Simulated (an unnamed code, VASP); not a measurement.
**Two plane-wave programs on Ga2H3**

```xyz
10
Lattice="0.0000 3.8116 3.8116 3.8116 0.0000 3.8116 3.8116 3.8116 0.0000" Properties=species:S:1:pos:R:3 pbc="T T T"
Ga    0.0000    0.0000    0.0000
Ga    5.7174    5.7174    5.7174
Ga    1.9058    1.9058    1.9058
Ga    3.8116    3.8116    3.8116
H     5.7120    3.8116    3.8116
H     1.9112    3.8116    3.8116
H     3.8116    5.7120    3.8116
H     3.8116    1.9112    3.8116
H     3.8116    3.8116    5.7120
H     3.8116    3.8116    1.9112
```

Alike in both runs: functional PBE; k mesh 4 × 4 × 4; occupations gaussian, width 0.1 eV; no spin polarisation.

The unnamed code relaxed the structure, and its values are those at the end. VASP's run is a single point on that final structure, the one shown.

|  | VASP | unnamed code |
| --- | --- | --- |
| version | VASP 6.6.1 | unnamed code |
| potentials or method | VASP PAW PBE potentials, release 64 (Ga_d, H) | scalar-relativistic, plane waves, PAW |
| plane-wave cutoff (eV) | 520 | 420 |
| valence electrons in the cell | 58 | 58 |

The unnamed code gave:

- gap on the k mesh at the Fermi level (eV): none
- pressure (GPa): -0.2

Problem. Estimate VASP's values.

Solution. gap on the k mesh at the Fermi level (eV): none; pressure (GPa): -0.3.

A gap of «none» marks a metal or a gap that the smearing closes.

How long it took:

- unnamed code: 15 s of wall time on 1 thread of an Arm Neoverse V2, started by `dft run input.yaml --threads 1 --pin off --max-ram 2560MiB --backend cpu --events-out ev --progress --plain --runs-dir out`.

Each time is that of a single run on a host shared with other jobs, which can slow it. The unnamed code's time covers its whole relaxation, of 6 steps. The unnamed code was a development build. These times show the scale of the cost.
